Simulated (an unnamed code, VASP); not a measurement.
## Ni2SbTe, level by level in two programs

```
Te Sb Ni
1.0
     3.96562    0.00000    0.00000
    -1.98281    3.43433    0.00000
     0.00000    0.00000    5.20348
Te Sb Ni
1 1 2
Direct
  0.33333 0.66667 0.00000
  0.66667 0.33333 0.50000
  0.00000 0.00000 0.25318
  0.00000 0.00000 0.74682
```

Single points on this cell with VASP 6.6.1 and the unnamed code. Each row is one pair of runs. Alike in all rows: smearing: fermi-dirac, width 0.05 eV; the unnamed code's potentials, cutoff: unnamed-code PAW, 420 eV.

```tsv
level	spin	k mesh	VASP's potentials, cutoff	pressure (GPa), VASP	pressure (GPa), the unnamed code	rms of the force components (eV/Å), VASP	rms of the force components (eV/Å), the unnamed code
PBE	non-collinear, typed start	6 × 6 × 4	VASP PAW PBE potentials, release 64 (Te, Sb, Ni), 600 eV	2.7	2.9	0.024	0.025
PBE	collinear, zero start	7 × 7 × 5	VASP PAW PBE potentials, release 64 (Te, Sb, Ni), 520 eV	2.7	2.7	0.017	0.017
PBE	collinear, typed start	7 × 7 × 5	VASP PAW PBE potentials, release 64 (Te, Sb, Ni), 520 eV	3.0	3.1	0.008	0.008
PBE	off	8 × 8 × 5	VASP PAW PBE potentials, release 64 (Te, Sb, Ni), 600 eV	2.7	2.8	0.006	0.006
PBE	collinear, typed start	8 × 8 × 5	VASP PAW PBE potentials, release 64 (Te, Sb, Ni), 600 eV	2.8	2.8	0.006	0.006
```

Pressure (GPa): the two programs differ by at most 0.17; rms of the force components (eV/Å): the two programs differ by at most 0.0007.

VASP's potentials hold 31 valence electrons a cell and the unnamed code's 67, so a difference there can come from the potentials and not from the codes.

Neither program's run includes spin-orbit coupling.

Wall times: PBE single point in the unnamed code (5 runs), 4.7 to 50 s each on 2 threads. They ran on various AMD EPYC, Arm Neoverse and Intel Xeon processors. The times give a sense of scale, and aren't a controlled comparison. The hosts were shared, and the unnamed code was a development build.
